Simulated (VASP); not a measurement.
Here is a VASP 6.6.1 calculation.

Contents of INCAR:

```
PREC = Accurate
ENCUT = 520
EDIFF = 1E-6
ISMEAR = -1
SIGMA = 0.1
LREAL = False
LASPH = True
NELM = 80
ALGO = Normal
ISIF = 2
LWAVE = False
LCHARG = False
GGA = RE
NBANDS = 15
```

Contents of KPOINTS:

```
Automatic mesh
0
Gamma
  21 21 12
```

POSCAR

```
Os
1.0
    2.7626930918      0.0000000000      0.0000000000
   -1.3813465459      2.3925624004      0.0000000000
    0.0000000000      0.0000000000      4.3528455339
Os
2
Direct
    0.3333333333      0.6666666667      0.2500000000
    0.6666666667      0.3333333333      0.7500000000
```

Potentials or basis: VASP PAW PBE potentials, release 64 (Os).

The run is started by

```bash
$ cat potpaw_PBE.64/Os/POTCAR > POTCAR
$ mpirun -np 1 vasp_std > vasp.out
```

Q: Predict the pressure.

A: -0.3 GPa.

Q: Predict the band gap on the k mesh.

A: Zero (bands 8 and 9 overlap by 3.71 eV).

Stress tensor (GPa, compression positive):
```
-0.58  0.00  0.00
 0.00 -0.58  0.00
 0.00  0.00  0.16
```

Caveat: the PAW data sets were made with another functional, which shifts forces and pressure a little; spin-orbit coupling is left out, which moves the levels of the heavy elements.

Run time: the revPBE single point behind this (2 atoms in its input) took 46 s of wall time on one MPI rank of Intel Xeon 6975P-C (Granite Rapids). The host was shared with other jobs.
